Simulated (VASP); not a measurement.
Here is a VASP 6.6.1 calculation.

File INCAR:

```
PREC     = Accurate       # precision mode
ENCUT    = 520            # plane-wave cutoff, eV
EDIFF    = 1E-6           # SCF threshold, eV
ISMEAR   = -1             # smearing method
SIGMA    = 0.1            # smearing width, eV
LREAL    = F              # projectors in reciprocal space
LASPH    = T              # aspherical terms in the spheres
NELM     = 100            # most SCF steps
ALGO     = Normal         # electronic algorithm
ISIF     = 2              # what is computed and relaxed
LWAVE    = F              # write WAVECAR
LCHARG   = F              # write CHGCAR
GGA      = B5             # functional
ALDAX    = 1.0          
AGGAX    = 1.0          
AGGAC    = 1.0          
ALDAC    = 0.0          
NBANDS   = 17             # bands
```

File KPOINTS:

```
regular mesh
0
Gamma
  14 14 10
```

Contents of POSCAR:

```
Sr
1.0
   -3.8034471550      3.8034330593      2.0292370964
    3.8034330593     -3.8034471550      2.0292370964
    3.8083619772      3.8083619772     -2.0292629127
Sr
2
Direct
    0.0000167151      0.9999832849      1.0000000000
    0.7499832849      0.2500167151      0.5000000000
```

Potentials or basis: VASP PAW PBE potentials, release 64 (Sr_sv).

The run is started by

```bash
$ cat potpaw_PBE.64/Sr_sv/POTCAR > POTCAR
$ mpirun -np 1 vasp_std > vasp.out
```

(1) What does it give for the band gap on the k mesh?

(2) Predict the pressure.

## Answers

(1) zero (bands 10 and 11 overlap by 0.61 eV).

(2) 0.0 GPa.

Caveat: the PAW data sets were made with another functional, which shifts forces and pressure a little.

The BLYP single point behind this (2 atoms in its input) took 28 min on one MPI rank of virtual AMD Turin. The host was shared with other jobs, which can slow a run.
